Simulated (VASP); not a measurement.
# NiO (R-3m) in VASP: a series of runs

NiO is run at these levels: PBE+U; tasks: single point.

Program: VASP 6.6.1. These are calculated values, not measurements. Logs are shortened: lines on timing, memory, paths and dates and some standing lists are left out, and cuts for length are marked.

## 1. The cell of the first run

The typed cell holds 4 atoms: a = 3.007 Å, b = 3.007 Å, c = 6.009 Å, α = 59.98°, β = 59.98°, γ = 60.00°.

## 2. Single point, PBE+U, non-collinear spin, typed start, spin-orbit coupling

File INCAR:

```
SYSTEM = NiO
PREC     = Accurate       ! precision mode
ENCUT    = 800            ! plane-wave cutoff, eV
EDIFF    = 1E-6           ! SCF threshold, eV
ISMEAR   = 0              ! smearing method
SIGMA    = 0.05           ! smearing width, eV
LREAL    = .FALSE.        ! projectors in reciprocal space
LASPH    = .TRUE.         ! aspherical terms in the spheres
NELM     = 300            ! most SCF steps
ALGO     = All            ! electronic algorithm
ISIF     = 2              ! what is computed and relaxed
LWAVE    = .FALSE.        ! write WAVECAR
LCHARG   = .FALSE.        ! write CHGCAR
MAGMOM   = 1.155 1.155 1.155 -1.155 -1.155 -1.155 0 0 0 0 0 0 ! initial moments
LORBIT   = 11             ! projections on sites
LSORBIT  = .TRUE.         ! spin-orbit coupling
GGA_COMPAT= .FALSE.      
LORBMOM  = .TRUE.       
LMAXMIX  = 4              ! l up to which the mixer works
LDAU     = .TRUE.         ! DFT+U
LDAUTYPE = 2            
LDAUL    = 2 -1           ! shell
LDAUU    = 6.2 0          ! U, eV
LDAUJ    = 0 0          
LDAUPRINT= 1            
GGA      = PE             ! functional
NBANDS   = 46             ! bands
ISEARCH  = 1            
KPAR     = 4
```

File KPOINTS:

```
Automatic mesh
0
G
  6 6 6
  0 0 0
```

File POSCAR:

```
NiO
1.0
    0.0000000000      2.1261674825      2.1261674825
    2.1261674825      0.0000000000      2.1261674825
    4.2493462858      4.2493462858      0.0029886792
Ni O
2 2
Direct
    0.0000000000      0.0000000000      0.0000000000
    0.0000000000      0.0000000000      0.5000000000
    0.5000000045      0.5000000045      0.2499999932
    0.4999999955      0.4999999955      0.7500000068
```

Potentials or basis: VASP PAW PBE potentials, release 64 (Ni, O).

Command:

```
> cat potpaw_PBE.64/Ni/POTCAR potpaw_PBE.64/O/POTCAR > POTCAR
> mpirun -np 4 vasp_ncl > vasp.out
```

OUTCAR:

```text
SYSTEM = NiO
   PREC = Accurate
   ENCUT = 800
   EDIFF = 1E-6
   ISMEAR = 0
   LREAL = .FALSE.
   LASPH = .TRUE.
   NELM = 300
   ISIF = 2
   LORBIT = 11
   LSORBIT = .TRUE.
   GGA = PE

 ion  position               nearest neighbor table
   1  0.000  0.000  0.000-   3 2.13   3 2.13   4 2.13   4 2.13   3 2.13   4 2.13   2 3.00   2 3.00
                             2 3.00   2 3.00   2 3.00   2 3.00
   2  0.000  0.000  0.500-   3 2.13   4 2.13   3 2.13   4 2.13   4 2.13   3 2.13   1 3.00   1 3.00
                             1 3.00   1 3.00   1 3.00   1 3.00
   3  0.500  0.500  0.250-   1 2.13   1 2.13   1 2.13   2 2.13   2 2.13   2 2.13
   4  0.500  0.500  0.750-   1 2.13   1 2.13   1 2.13   2 2.13   2 2.13   2 2.13

  LATTYP: Found a trigonal (rhomboedric) cell.
 ALAT       =     5.2031452332
 COS(alpha) =     0.8330205421

  Lattice vectors:

 A1 = (   4.2493462858,   2.1231788033,  -2.1231788033)
 A2 = (   2.1231788033,   2.1231788033,  -4.2493462858)
 A3 = (   2.1231788033,   4.2493462858,  -2.1231788033)

Analysis of symmetry for initial positions (statically):
=====================================================================
 Subroutine PRICEL returns following result:

  LATTYP: Found a trigonal (rhomboedric) cell.
 ALAT       =     3.0047419459
 COS(alpha) =     0.4992965497

  Lattice vectors:

 A1 = (   2.1246731429,  -0.0014943396,  -2.1246731429)
 A2 = (  -0.0014943396,   2.1246731429,  -2.1246731429)
 A3 = (   2.1246731429,   2.1246731429,   0.0014943396)

   2 primitive cells build up your supercell.

 Routine SETGRP: Setting up the symmetry group for a
 trigonal (rhombohedral) supercell.

 Subroutine GETGRP returns: Found 12 space group operations
 (whereof 12 operations were pure point group operations)
 out of a pool of 12 trial point group operations.

The static configuration has the point symmetry D_3d.

Analysis of symmetry for dynamics (positions and initial velocities):
=====================================================================
 Subroutine PRICEL returns following result:

  LATTYP: Found a trigonal (rhomboedric) cell.
 ALAT       =     3.0047419459
 COS(alpha) =     0.4992965497

  Lattice vectors:

 A1 = (   2.1246731429,  -0.0014943396,  -2.1246731429)
 A2 = (  -0.0014943396,   2.1246731429,  -2.1246731429)
 A3 = (   2.1246731429,   2.1246731429,   0.0014943396)

   2 primitive cells build up your supercell.

 Routine SETGRP: Setting up the symmetry group for a
 trigonal (rhombohedral) supercell.

 Subroutine GETGRP returns: Found 12 space group operations
 (whereof 12 operations were pure point group operations)
[... 1437 lines left out ...]
    total drift:                                0.000000      0.000000      0.000000

  FREE ENERGIE OF THE ION-ELECTRON SYSTEM (eV)
  ---------------------------------------------------
  free  energy   TOTEN  =       -20.4707081278 eV

  energy  without entropy=      -20.4707081278  energy(sigma->0) =      -20.47070813

 orbital moment (x)

 # of ion     p       d       tot
 ----------------------------------------
  1        -0.000   0.098   0.098
  2         0.000  -0.099  -0.098
  3         0.000   0.000   0.000
  4         0.000   0.000   0.000
 ----------------------------------------
            0.000  -0.000  -0.000

 orbital moment (y)

 # of ion     p       d       tot
 ----------------------------------------
  1        -0.000   0.099   0.098
  2         0.000  -0.098  -0.098
  3        -0.000   0.000  -0.000
  4        -0.000   0.000  -0.000
 ----------------------------------------
           -0.000   0.000   0.000

 orbital moment (z)

 # of ion     p       d       tot
 ----------------------------------------
  1        -0.000   0.098   0.098
  2         0.000  -0.098  -0.098
  3        -0.000   0.000  -0.000
  4        -0.000   0.000  -0.000
 ----------------------------------------
            0.000   0.000  -0.000

 Spin-Orbit-Coupling matrix elements

 Ion:    1  E_soc:     -0.0237682
 l=   1
     0.0000000    -0.0002039    -0.0002039
    -0.0002039     0.0000000    -0.0002039
    -0.0002039    -0.0002039     0.0000000
 l=   2
     0.0000000    -0.0000996     0.0000000    -0.0000997    -0.0036579
    -0.0000996     0.0000000    -0.0027446    -0.0000992    -0.0009132
     0.0000000    -0.0027446     0.0000000    -0.0027447     0.0000000
    -0.0000997    -0.0000992    -0.0027447     0.0000000    -0.0009133
    -0.0036579    -0.0009132     0.0000000    -0.0009133     0.0000000
 l=   3
     0.0000000     0.0000000     0.0000000     0.0000000     0.0000000     0.0000000     0.0000000
     0.0000000     0.0000000     0.0000000     0.0000000     0.0000000     0.0000000     0.0000000
     0.0000000     0.0000000     0.0000000     0.0000000     0.0000000     0.0000000     0.0000000
     0.0000000     0.0000000     0.0000000     0.0000000     0.0000000     0.0000000     0.0000000
[... 49 lines left out ...]
 l=   2
     0.0000000     0.0000000     0.0000000     0.0000000     0.0000000
     0.0000000     0.0000000     0.0000000     0.0000000     0.0000000
     0.0000000     0.0000000     0.0000000     0.0000000     0.0000000
     0.0000000     0.0000000     0.0000000     0.0000000     0.0000000
     0.0000000     0.0000000     0.0000000     0.0000000     0.0000000
 l=   3
     0.0000000     0.0000000     0.0000000     0.0000000     0.0000000     0.0000000     0.0000000
     0.0000000     0.0000000     0.0000000     0.0000000     0.0000000     0.0000000     0.0000000
     0.0000000     0.0000000     0.0000000     0.0000000     0.0000000     0.0000000     0.0000000
     0.0000000     0.0000000     0.0000000     0.0000000     0.0000000     0.0000000     0.0000000
     0.0000000     0.0000000     0.0000000     0.0000000     0.0000000     0.0000000     0.0000000
     0.0000000     0.0000000     0.0000000     0.0000000     0.0000000     0.0000000     0.0000000
     0.0000000     0.0000000     0.0000000     0.0000000     0.0000000     0.0000000     0.0000000

 total charge

# of ion       s       p       d       tot
------------------------------------------
    1        0.326   0.383   8.199   8.908
    2        0.326   0.383   8.199   8.908
    3        1.546   3.449   0.000   4.995
    4        1.546   3.449   0.000   4.995
--------------------------------------------------
tot          3.745   7.664  16.397  27.806

 magnetization (x)

# of ion       s       p       d       tot
------------------------------------------
    1       -0.000  -0.002   1.016   1.014
    2        0.000   0.002  -1.017  -1.014
    3       -0.000   0.000   0.000  -0.000
    4       -0.000   0.000   0.000  -0.000
--------------------------------------------------
tot         -0.000   0.000  -0.000  -0.000

 magnetization (y)

# of ion       s       p       d       tot
------------------------------------------
    1       -0.000  -0.002   1.017   1.014
    2        0.000   0.002  -1.016  -1.014
    3        0.000  -0.000   0.000   0.000
    4        0.000  -0.000   0.000   0.000
--------------------------------------------------
tot          0.000  -0.000   0.000   0.000

 magnetization (z)

# of ion       s       p       d       tot
------------------------------------------
    1       -0.000  -0.002   1.017   1.014
    2        0.000   0.002  -1.017  -1.014
    3        0.000   0.000   0.000   0.000
    4        0.000   0.000   0.000   0.000
--------------------------------------------------
tot          0.000   0.000   0.000   0.000
```

OSZICAR:

```text
N       E                     dE             d eps       ncg     rms           ort
DAV:   1     0.387648558298E+03    0.38765E+03   -0.21246E+04  3128   0.276E+03
DAV:   2     0.466429327282E+02   -0.34101E+03   -0.31063E+03  3128   0.541E+02
DAV:   3    -0.157524136251E+02   -0.62395E+02   -0.57677E+02  3128   0.224E+02
DAV:   4    -0.193526418450E+02   -0.36002E+01   -0.35416E+01  3128   0.545E+01
DAV:   5    -0.194065299622E+02   -0.53888E-01   -0.53832E-01  3128   0.675E+00
SDA:   6    -0.655862369321E+01    0.12848E+02   -0.53832E-01  3128   0.108E+03   0.000E+00
CGA:   7    -0.188978758703E+02   -0.12339E+02   -0.13468E+02  3128   0.402E+01   0.330E+01
CGA:   8    -0.200002077306E+02   -0.11023E+01   -0.10882E+01  3128   0.994E+00   0.139E+00
CGA:   9    -0.202917101734E+02   -0.29150E+00   -0.28763E+00  3128   0.466E+00   0.368E-01
CGA:  10    -0.204151093611E+02   -0.12340E+00   -0.12249E+00  3128   0.105E+00   0.132E-01
CGA:  11    -0.204527592675E+02   -0.37650E-01   -0.37354E-01  3128   0.337E-01   0.214E-02
CGA:  12    -0.204626041520E+02   -0.98449E-02   -0.99209E-02  3128   0.171E-01  -0.529E-03
[... 16 lines left out ...]
CGA:  29    -0.204707072396E+02   -0.18856E-05   -0.18866E-05  3128   0.132E-03  -0.484E-06
CGA:  30    -0.204707081278E+02   -0.88817E-06   -0.88911E-06  3128   0.649E-04  -0.662E-06
   1 F= -.20470708E+02 E0= -.20470708E+02  d E =-.587723E-15  mag=    -0.0003     0.0003    -0.0000
```

Wall time 6.6 min (4 MPI ranks of Intel Xeon Platinum 8488C (Sapphire Rapids), shared host); peak memory 0.94 GiB.

What came out:

| Property | Result |
| --- | --- |
| Free energy | -20.4707 eV |
| Pressure | -7.9 GPa |
| Net moment | 0.00 μB per cell |
| Valence electrons inside the program's atomic spheres | Ni 8.91; O 5.00 |

Moments on the atoms (μB; x, y, z):
```
Ni   1.01  1.01  1.01
Ni  -1.01 -1.01 -1.01
O    0.00  0.00  0.00
O    0.00  0.00  0.00
```

Caveat: the k points lie up to 0.41 Å⁻¹ apart.

## 3. Single point, PBE+U, collinear spin, antiferromagnetic start (9.07 Å³/atom)

This run uses another cell than the first one, of 9.07 Å³/atom.

File INCAR:

```
SYSTEM = NiO
  PREC = Accurate
  ENCUT = 520
  EDIFF = 1E-6
  ISMEAR = 0
  SIGMA = 0.05
  LREAL = .False.
  LASPH = .True.
  NELM = 150
  ALGO = Normal
  ISIF = 2
  LWAVE = .False.
  LCHARG = .True.
  ISPIN = 2
  MAGMOM = 1.83 -1.83 0 0
  LORBIT = 11
  LMAXMIX = 4
  LDAU = .True.
  LDAUTYPE = 2
  LDAUL = 2 -1
  LDAUU = 6.2 0
  LDAUJ = 0 0
  LDAUPRINT = 1
  GGA = PE
  LELF = .True.
  LVHAR = .True.
  NBANDS = 28
```

File KPOINTS:

```
regular mesh
0
Gamma
  10 10 5
  0 0 0
```

File POSCAR:

```
NiO
1.0
    0.0000000000      2.0864504465      2.0864504465
    2.0864504465      0.0000000000      2.0864504465
    4.1699680428      4.1699680428      0.0029328503
Ni O
2 2
Direct
    0.0000000000      0.0000000000      0.0000000000
    0.0000000000      0.0000000000      0.5000000000
    0.5000000045      0.5000000045      0.2499999932
    0.4999999955      0.4999999955      0.7500000068
```

Potentials or basis: VASP PAW PBE potentials, release 64 (Ni, O).

Command:

```
> cat potpaw_PBE.64/Ni/POTCAR potpaw_PBE.64/O/POTCAR > POTCAR
> mpirun -np 1 vasp_std > vasp.out
```

Run time: 78 s. Hardware: 1 thread of Intel Xeon 6975P-C (Granite Rapids), shared host; peak memory 0.24 GiB.

It converged, with:

| Quantity | Value |
| --- | --- |
| Free energy | -20.4768 eV |
| Pressure | 1.5 GPa |
| Band gap on the k mesh | 3.49 eV |
| Net moment | 0.00 μB per cell |
| Site moments | Ni +1.75, -1.75; O +0.00 μB |
| Valence electrons inside the program's atomic spheres | Ni 9.02; O 5.03 |

Levels at points of the mesh, in eV from the valence-band top:
Spin up:
| k point | band 13 | band 14 | band 15 | band 16 | band 17 | band 18 | band 19 | band 20 |
| --- | --- | --- | --- | --- | --- | --- | --- | --- |
| (0.00, 0.00, 0.00) | -0.77 | -0.76 | -0.72 | -0.72 | 3.49 | 4.40 | 4.40 | 7.41 |
| (0.50, 0.00, 0.00) | -2.14 | -1.89 | -0.63 | -0.49 | 4.58 | 4.75 | 7.42 | 7.99 |
Spin down:
```csv
k point,band 13,band 14,band 15,band 16,band 17,band 18,band 19,band 20
"(0.00, 0.00, 0.00)",-0.77,-0.76,-0.72,-0.72,3.49,4.40,4.40,7.41
"(0.50, 0.00, 0.00)",-2.14,-1.89,-0.63,-0.49,4.58,4.75,7.42,7.99
```

Eigenvalues of the final occupation matrices:
```csv
site,spin,trace,eigenvalues
site 1 d,1,5.02,0.98 0.98 0.98 1.03 1.03
site 1 d,2,3.26,0.16 0.16 0.98 0.98 0.98
site 2 d,1,3.26,0.16 0.16 0.98 0.98 0.98
site 2 d,2,5.02,0.98 0.98 0.98 1.03 1.03
```

A k mesh can miss the band edges. The state reached can hang on the start; a lower one may exist.

## 4. Single point, PBE+U, collinear spin, antiferromagnetic start (9.22 Å³/atom)

This run uses another cell than the first one, of 9.22 Å³/atom.

INCAR, as its differences from that of step 3:

```diff
@@ -14,3 +14,3 @@
   ISPIN = 2
-  MAGMOM = 1.83 -1.83 0 0
+  MAGMOM = 1.84 -1.84 0 0
   LORBIT = 11
```

File KPOINTS:

```
Automatic mesh
0
Gamma
  10 10 5
  0 0 0
```

File POSCAR:

```
NiO
1.0
    0.0000000000      2.0974319669      2.0974319669
    2.0974319669      0.0000000000      2.0974319669
    4.1919156472      4.1919156472      0.0029482866
Ni O
2 2
Direct
    0.0000000000      0.0000000000      0.0000000000
    0.0000000000      0.0000000000      0.5000000000
    0.5000000045      0.5000000045      0.2499999932
    0.4999999955      0.4999999955      0.7500000068
```

Command:

```
> cat potpaw_PBE.64/Ni/POTCAR potpaw_PBE.64/O/POTCAR > POTCAR
> mpirun -np 1 vasp_std > vasp.out
```

It took 71 s on 1 thread of Intel Xeon 6975P-C (Granite Rapids), shared host; peak memory 0.24 GiB.

Results (log left out):

| Property | Result |
| --- | --- |
| Free energy | -20.4779 eV |
| Pressure | -1.4 GPa |
| Band gap on the k mesh | 3.37 eV |
| Net moment | 0.00 μB per cell |
| Site moments | Ni +1.75, -1.75; O +0.00 μB |
| Valence electrons inside the program's atomic spheres | Ni 8.98; O 5.02 |

Levels at points of the mesh, in eV from the valence-band top:
Spin up:
| k point | band 14 | band 15 | band 16 | band 17 | band 18 | band 19 |
| --- | --- | --- | --- | --- | --- | --- |
| (0.00, 0.00, 0.00) | -0.72 | -0.70 | -0.70 | 3.37 | 4.37 | 4.37 |
| (0.50, 0.00, 0.00) | -1.92 | -0.62 | -0.49 | 4.54 | 4.70 | 7.36 |
Spin down:
```
           k point  band 14  band 15  band 16  band 17  band 18  band 19
(0.00, 0.00, 0.00)    -0.72    -0.70    -0.70     3.37     4.37     4.37
(0.50, 0.00, 0.00)    -1.92    -0.62    -0.49     4.54     4.70     7.36
```

Eigenvalues of the final occupation matrices:
| site | spin | trace | eigenvalues |
| --- | --- | --- | --- |
| site 1 d | 1 | 5.01 | 0.98 0.98 0.98 1.03 1.03 |
| site 1 d | 2 | 3.25 | 0.15 0.15 0.98 0.98 0.98 |
| site 2 d | 1 | 3.25 | 0.15 0.15 0.98 0.98 0.98 |
| site 2 d | 2 | 5.01 | 0.98 0.98 0.98 1.03 1.03 |

A k mesh can miss the band edges. The state reached can hang on the start; a lower one may exist.

## 5. Overview

```tsv
spin	cell	k mesh	cutoff (eV)	second try	gap on the mesh (eV)	pressure (GPa)	moment (μB)
non-collinear, typed start, SOC	a = 3.007, b = 3.007, c = 6.009 Å, angles 60.0°, 4 atoms	6 × 6 × 6	800	not_converged	-	-7.9	0.00
collinear, antiferromagnetic start	a = 2.951, b = 2.951, c = 5.897 Å, angles 60.0°, 4 atoms	10 × 10 × 5	520	-	3.49	1.5	0.00
collinear, antiferromagnetic start	a = 2.966, b = 2.966, c = 5.928 Å, angles 60.0°, 4 atoms	10 × 10 × 5	520	-	3.37	-1.4	0.00
```

Alike in all rows: task single point; level PBE+U; potentials or basis VASP PAW PBE potentials, release 64 (Ni, O); Ni d U = 6.2 eV; smearing gaussian 0.05 eV.

Caveats: some runs use coarse meshes.

Total energies depend on the potentials used, so only differences within one code and one set of settings carry meaning.
